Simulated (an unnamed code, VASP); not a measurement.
TaN in VASP and in the unnamed code

Contents of INCAR:

```
ALGO = Normal ; EDIFF = 1E-6
ENCUT = 600 ; GGA = CA
GGA_COMPAT = False ; ISIF = 2
ISMEAR = 0 ; LASPH = True
LCHARG = False ; LREAL = False
LWAVE = False ; NBANDS = 16
NELM = 120 ; PREC = Accurate
SIGMA = 0.15
```

KPOINTS

```
k-points
0
Gamma
  18 18 18
```

POSCAR

```
TaN
1.0
    0.0000000000      2.1918784864      2.1918784864
    2.1918784864      0.0000000000      2.1918784864
    2.1918784864      2.1918784864      0.0000000000
Ta N
1 1
Direct
    0.4956556505      0.5043443495      0.5043443495
    0.0561219980     -0.0561219980     -0.0561219980
```

Input for the unnamed code:

```yaml
crystal:
  lattice:
    - [0.0, 2.1918784864, 2.1918784864]
    - [2.1918784864, 0.0, 2.1918784864]
    - [2.1918784864, 2.1918784864, 0.0]
  atoms:
    - { symbol: Ta, position: [0.4956556505, 0.5043443495, 0.5043443495] }
    - { symbol: "N", position: [0.056121998, -0.056121998, -0.056121998] }
basis:
  ecutwfc: 520.0
kpoints:
  mp_grid: { grid: [18, 18, 18] }
hamiltonian:
  xc: lda
  pseudopotentials: { kind: paw, paw: { folder: soft_1 } }
scf:
  occupations: { method: gaussian, width: 0.15 }
output:
  forces: true
  stress: true
  eigenvalues: true
```

Change from the starting cell: mode 4 frozen in at -0.244 Å, equal normal strain along x, y and z +0.0083.

Alike in both runs: task single point; functional LDA; k mesh 18 × 18 × 18; occupations gaussian, width 0.15 eV; no spin polarisation.

```csv
,VASP,unnamed code
version,VASP 6.6.1,unnamed code
potentials or method,"VASP PAW LDA potentials, release 64 (Ta_sv_GW, N), cutoff 600 eV","scalar-relativistic, plane waves, PAW"
valence electrons in the cell,18,18
```

The unnamed code gave:

- gap on the k mesh at the Fermi level (eV): none
- pressure (GPa): 3.8
- traceless stress, the component that is largest in VASP (GPa): 23.49
- rms of the force components (eV/Å): 1.763

**Question.** Which values does VASP return?

**Answer.** gap on the k mesh at the Fermi level (eV): none; pressure (GPa): 5.2; traceless stress, the component that is largest in VASP (GPa): 23.86; rms of the force components (eV/Å): 1.797.

LDA's correlation is that of Perdew and Zunger in VASP and of Perdew and Wang (1992) in the unnamed code. Atom by atom the forces differ by 0.034 eV/Å (rms over components). A gap of «none» marks a metal or a gap that the smearing closes.

Neither program's run includes spin-orbit coupling.

Time and hardware:

- unnamed code: 9.5 s of wall time on 1 thread of an AMD EPYC 7R43 (Zen 3), started by `dft run input.yaml --threads 1 --pin off --max-ram 2048MiB --backend cpu --events-out ev --progress --plain --runs-dir out`.

Each run was timed once on a host shared with other jobs, which can slow it. A run may also have computed things that aren't shown. The unnamed code was a development build. These times show the scale of the cost.
